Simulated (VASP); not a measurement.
# CuO (P4/mmm) in VASP: further runs, part 2 of 2

VASP 6.6.1.

## 3. Relaxation of cell and atoms, PBEsol, target pressure 30 GPa, at which the enthalpy is minimised

Contents of INCAR:

```
ALGO     = Normal         # electronic algorithm
EDIFF    = 1E-6           # SCF threshold, eV
EDIFFG   = -0.01          # ionic threshold
ENCUT    = 600            # plane-wave cutoff, eV
GGA      = PS             # functional
IBRION   = 2              # ionic algorithm
ISIF     = 3              # what is computed and relaxed
ISMEAR   = -1             # smearing method
LASPH    = T              # aspherical terms in the spheres
LCHARG   = F              # write CHGCAR
LREAL    = F              # projectors in reciprocal space
LWAVE    = F              # write WAVECAR
NELM     = 100            # most SCF steps
NSW      = 60             # ionic steps
PREC     = Accurate       # precision mode
PSTRESS  = 300.0        
SIGMA    = 0.05           # smearing width, eV
```

Contents of KPOINTS:

```
k-points
0
Gamma
  7 7 7
```

Contents of POSCAR:

```
CuO
1.0
    4.1609370000      0.0000000000      0.0000000000
    0.0000000000      4.1609370000      0.0000000000
    0.0000000000      0.0000000000      3.8876430000
Cu O
3 3
Direct
    0.5000000000      0.0000000000      0.5000000000
    0.0000000000      0.5000000000      0.5000000000
    0.0000000000      0.0000000000      0.0000000000
    0.0000000000      0.0000000000      0.5000000000
    0.5000000000      0.0000000000      0.0000000000
    0.0000000000      0.5000000000      0.0000000000
```

Potentials or basis: VASP PAW PBE potentials, release 64 (Cu, O).

Command:

```
cat potpaw_PBE.64/Cu/POTCAR potpaw_PBE.64/O/POTCAR > POTCAR
mpirun -np 1 vasp_std > vasp.out
```

OUTCAR:

```text
EDIFF = 1E-6
   EDIFFG = -0.01
   ENCUT = 600
   GGA = PS
   IBRION = 2
   ISIF = 3
   ISMEAR = -1
   LASPH = T
   LREAL = F
   NELM = 100
   NSW = 60
   PREC = Accurate
   PSTRESS = 300.0

 ion  position               nearest neighbor table
   1  0.500  0.000  0.500-   5 1.94   5 1.94   4 2.08   4 2.08
   2  0.000  0.500  0.500-   6 1.94   6 1.94   4 2.08   4 2.08
   3  0.000  0.000  0.000-   4 1.94   4 1.94   6 2.08   5 2.08   6 2.08   5 2.08
   4  0.000  0.000  0.500-   3 1.94   3 1.94   1 2.08   2 2.08   2 2.08   1 2.08
   5  0.500  0.000  0.000-   1 1.94   1 1.94   3 2.08   3 2.08
   6  0.000  0.500  0.000-   2 1.94   2 1.94   3 2.08   3 2.08

  LATTYP: Found a simple tetragonal cell.
 ALAT       =     4.1609370000
 C/A-ratio  =     0.9343191209

  Lattice vectors:

 A1 = (   4.1609370000,   0.0000000000,   0.0000000000)
 A2 = (   0.0000000000,   4.1609370000,   0.0000000000)
 A3 = (   0.0000000000,   0.0000000000,   3.8876430000)

Analysis of symmetry for initial positions (statically):
=====================================================================
 Subroutine PRICEL returns:
 Original cell was already a primitive cell.

 Routine SETGRP: Setting up the symmetry group for a
 simple tetragonal supercell.

[... 185 lines left out ...]
  external PRESSURE =    -350.4180854 kB  Pullay stress =     300.0000000 kB
[... 109 lines left out ...]
  energy  without entropy=      -30.0104641779  energy(sigma->0) =      -30.02235751

  enthalpy is  TOTEN    =       -19.2398829537 eV   P V=       10.7943678955

[... ionic steps 4 to 8 ...]

--------------------------------------- Ionic step        9  -------------------------------------------

 number of electron      50.9999962 magnetization

------------------------ aborting loop because EDIFF is reached ----------------------------------------
[... 79 lines left out ...]
--------------------------------------- Ionic step       11  -------------------------------------------

 number of electron      50.9999962 magnetization

 Free energy of the ion-electron system (eV)
  ---------------------------------------------------
  ext. energy  EPLUGINS =         0.00000000
  ---------------------------------------------------
  free energy    TOTEN  =       -29.87764745 eV

  energy without entropy =      -29.85886211  energy(sigma->0) =      -29.86825478

 E-fermi :   6.3527     XC(G=0): -12.5517

 val. band max:        6.3483705056   @ k =   0.4286   0.4286   0.4286
 cond. band min:       6.4110498244   @ k =   0.1429   0.0000   0.4286
 fundamental gap:      0.0626793187
 Fermi energy:         6.3527066561

 k-point     1 :       0.0000    0.0000    0.0000
  band No.  band energies     occupation
      1     -15.1040      2.00000
      2     -12.4682      2.00000
      3     -11.6386      2.00000
      4      -1.1153      2.00000
      5      -0.8298      2.00000
      6      -0.8298      2.00000
[... 781 lines left out ...]
     29      12.4871      0.00000
     30      14.8032      0.00000

 [... further k-points ...]

------------------------ aborting loop because EDIFF is reached ----------------------------------------

  FORCE on cell =-STRESS in cart. coord.  units (eV):
  Direction    XX          YY          ZZ          XY          YZ          ZX
  --------------------------------------------------------------------------------------
  -------------------------------------------------------------------------------------
  Total       10.4065151     10.4065151     10.4283528      0.0000000      0.0000000      0.0000000
  in kB      299.2784020    299.2784020    299.9064263      0.0000000      0.0000000      0.0000000
  external PRESSURE =      -0.5122566 kB  Pullay stress =     300.0000000 kB
[... 25 lines left out ...]
  energy  without entropy=      -29.8588621072  energy(sigma->0) =      -29.86825478

  enthalpy is  TOTEN    =       -19.4460409286 eV   P V=       10.4316065187

 reached required accuracy - stopping structural energy minimisation
```

CONTCAR:

```text
CuO
   1.00000000000000
     3.8179307547337848    0.0000000000000000    0.0000000000000000
     0.0000000000000000    3.8179307547337848    0.0000000000000000
     0.0000000000000000    0.0000000000000000    3.8219449730628239
  Cu              O
     3     3
Direct
     0.5000000000000000    0.0000000000000000    0.5000000000000000
     0.0000000000000000    0.5000000000000000    0.5000000000000000
     0.0000000000000000    1.0000000000000000    0.0000000000000000
     0.0000000000000000    1.0000000000000000    0.5000000000000000
     0.5000000000000000    0.0000000000000000    0.0000000000000000
     0.0000000000000000    0.5000000000000000    0.0000000000000000

  0.00000000E+00  0.00000000E+00  0.00000000E+00
  0.00000000E+00  0.00000000E+00  0.00000000E+00
  0.00000000E+00  0.00000000E+00  0.00000000E+00
  0.00000000E+00  0.00000000E+00  0.00000000E+00
  0.00000000E+00  0.00000000E+00  0.00000000E+00
  0.00000000E+00  0.00000000E+00  0.00000000E+00
```

Wall time 12 min (1 thread of Intel Xeon Platinum 8488C (Sapphire Rapids), shared host); peak memory 0.24 GiB.

What came out:

- Free energy: -29.8776 eV
- Relaxed volume: 9.29 Å³/atom
- Relaxed cell: a = 3.818 Å, b = 3.818 Å, c = 3.822 Å, α = 90.00°, β = 90.00°, γ = 90.00°
- Space group after relaxing (to 0.1 Å): P4/mmm (No. 123)
- Energy change on relaxing (the run minimises the enthalpy): +114.6 meV/atom
- Ionic steps: 11
- Pressure after relaxing: 29.9 GPa
- Band gap on the k mesh: zero (an odd number of electrons rules out a gap without spin polarisation)

Step by step:
```csv
step,energy change (eV),largest force (eV/Å),pressure (GPa),volume (Å³)
1,0.0000,0.0000,-5.04,67.31
2,5.5872,0.0000,129.75,46.12
3,0.5309,0.0000,26.92,57.65
4,0.5996,0.0000,28.88,57.26
5,0.6350,0.0000,29.85,57.07
6,0.7317,0.0000,31.93,55.53
7,0.7910,0.0000,33.02,55.19
8,0.5549,0.0000,25.75,56.48
9,0.6869,0.0000,30.00,55.71
10,0.6849,0.0000,29.90,55.72
11,0.6875,0.0000,29.95,55.71
```

Final structure:
```
CELL_PARAMETERS angstrom
3.81793 0.00000 0.00000
0.00000 3.81793 0.00000
0.00000 0.00000 3.82194
ATOMIC_POSITIONS crystal
Cu 0.50000 0.00000 0.50000
Cu 0.00000 0.50000 0.50000
Cu 0.00000 0.00000 0.00000
O 0.00000 0.00000 0.50000
O 0.50000 0.00000 0.00000
O 0.00000 0.50000 0.00000
```

Levels at points of the mesh, in eV from the Fermi level:
| k point | band 23 | band 24 | band 25 | band 26 | band 27 | band 28 | band 29 | band 30 |
| --- | --- | --- | --- | --- | --- | --- | --- | --- |
| (0.00, 0.00, 0.00) | -1.86 | -1.74 | -1.74 | -1.73 | -1.45 | 1.50 | 7.32 | 9.09 |

Caveat: the cell is relaxed towards a set pressure, so the run minimises the enthalpy, not the energy; the volume moved by over 15 % at a fixed basis, so the end points are rough; the PAW data sets were made with another functional, which shifts forces and pressure a little; an odd number of electrons without spin polarisation forces a metal; a magnetic or distorted state may lie lower; semilocal functionals often make such compounds metallic where correlation or magnetic order opens a gap, which also shifts bond lengths. With open d or f shells a metallic result of PBEsol can be an artefact of self-interaction; +U or a hybrid may open a gap.

## 4. Relaxation of cell and atoms, LDA

Contents of INCAR:

```
SYSTEM = CuO
PREC = Accurate ; ENCUT = 600
EDIFF = 1E-6 ; ISMEAR = -1
SIGMA = 0.05 ; LREAL = .False.
LASPH = .True. ; NELM = 60
ALGO = Fast ; ISIF = 3
LWAVE = .False. ; LCHARG = .False.
GGA = CA ; IBRION = 2
NSW = 60 ; EDIFFG = -0.01
```

Contents of KPOINTS:

```
regular mesh
0
Gamma
  7 7 7
  0 0 0
```

POSCAR is that of step 3.

Potentials or basis: VASP PAW LDA potentials, release 64 (Cu, O).

Command:

```
cat potpaw_LDA.64/Cu/POTCAR potpaw_LDA.64/O/POTCAR > POTCAR
mpirun -np 1 vasp_std > vasp.out
```

Wall time 19 min (1 thread of Oxide Virtual Turin-like, shared host); peak memory 0.18 GiB.

The run converged. Its results:

- Free energy: -33.3383 eV
- Relaxed volume: 10.39 Å³/atom
- Relaxed cell: a = 4.041 Å, b = 4.041 Å, c = 3.818 Å, α = 90.00°, β = 90.00°, γ = 90.00°
- Space group after relaxing (to 0.1 Å): P4/mmm (No. 123)
- Energy gained by relaxing: 28.7 meV/atom
- Ionic steps: 11
- Pressure after relaxing: -0.1 GPa
- Band gap on the k mesh: zero (an odd number of electrons rules out a gap without spin polarisation)

Step by step:
```csv
step,energy change (eV),largest force (eV/Å),pressure (GPa),volume (Å³)
1,0.0000,0.0000,-10.94,67.31
2,-0.0421,0.0000,10.88,60.11
3,-0.1606,0.0000,-0.55,63.26
4,-0.1606,0.0000,-0.36,63.18
5,-0.1679,0.0000,-0.17,62.82
6,-0.1721,0.0000,0.21,62.25
7,-0.1721,0.0000,0.25,62.27
8,-0.1721,0.0000,0.16,62.32
9,-0.1721,0.0000,0.18,62.29
10,-0.1721,0.0000,-0.15,62.43
11,-0.1722,0.0000,-0.08,62.35
```

Final structure:
```cif
data_structure
_symmetry_space_group_name_H-M 'P 1'
_symmetry_Int_Tables_number 1
_cell_length_a 4.0413
_cell_length_b 4.0413
_cell_length_c 3.8177
_cell_angle_alpha 90.000
_cell_angle_beta 90.000
_cell_angle_gamma 90.000
_cell_volume 62.35
loop_
_atom_site_label
_atom_site_type_symbol
_atom_site_fract_x
_atom_site_fract_y
_atom_site_fract_z
_atom_site_occupancy
Cu1 Cu 0.50000 0.00000 0.50000 1
Cu2 Cu 0.00000 0.50000 0.50000 1
Cu3 Cu 0.00000 0.00000 0.00000 1
O1 O 0.00000 0.00000 0.50000 1
O2 O 0.50000 0.00000 0.00000 1
O3 O 0.00000 0.50000 0.00000 1
```

Levels at points of the mesh, in eV from the Fermi level:
```
           k point  band 23  band 24  band 25  band 26  band 27  band 28  band 29  band 30
(0.00, 0.00, 0.00)    -1.68    -1.61    -1.61    -1.60    -1.43     1.46     6.45     8.09
```

Caveat: an odd number of electrons without spin polarisation forces a metal; a magnetic or distorted state may lie lower; semilocal functionals often make such compounds metallic where correlation or magnetic order opens a gap, which also shifts bond lengths.

## 5. Overview

| level | potentials or basis | cell | gap on the mesh (eV) | pressure (GPa) |
| --- | --- | --- | --- | --- |
| PBEsol | VASP PAW PBE potentials, release 64 (Cu, O) | relaxed to 20 GPa | none | 20.0 |
| PBEsol | VASP PAW PBE potentials, release 64 (Cu, O) | relaxed to 30 GPa | none | 29.9 |
| LDA | VASP PAW LDA potentials, release 64 (Cu, O) | relaxed | none | -0.1 |

Alike in all rows: task relaxation of cell and atoms; no spin polarisation; k mesh 7 × 7 × 7; cutoff (eV) 600; smearing fermi-dirac 0.05 eV.

Caveats: an odd number of electrons without spin polarisation forces a metal; a magnetic or distorted state may lie lower; semilocal functionals often make such compounds metallic where correlation or magnetic order opens a gap, which also shifts bond lengths; the cell is relaxed towards a set pressure, so the run minimises the enthalpy, not the energy (at least some runs); the PAW data sets were made with another functional, which shifts forces and pressure a little (at least some runs); the volume moved by over 15 % at a fixed basis, so the end points are rough (at least some runs).

Total energies depend on the potentials used, so only differences within one code and one set of settings carry meaning.

The gap in the log of VASP goes by the Fermi energy; the results here count the filled bands.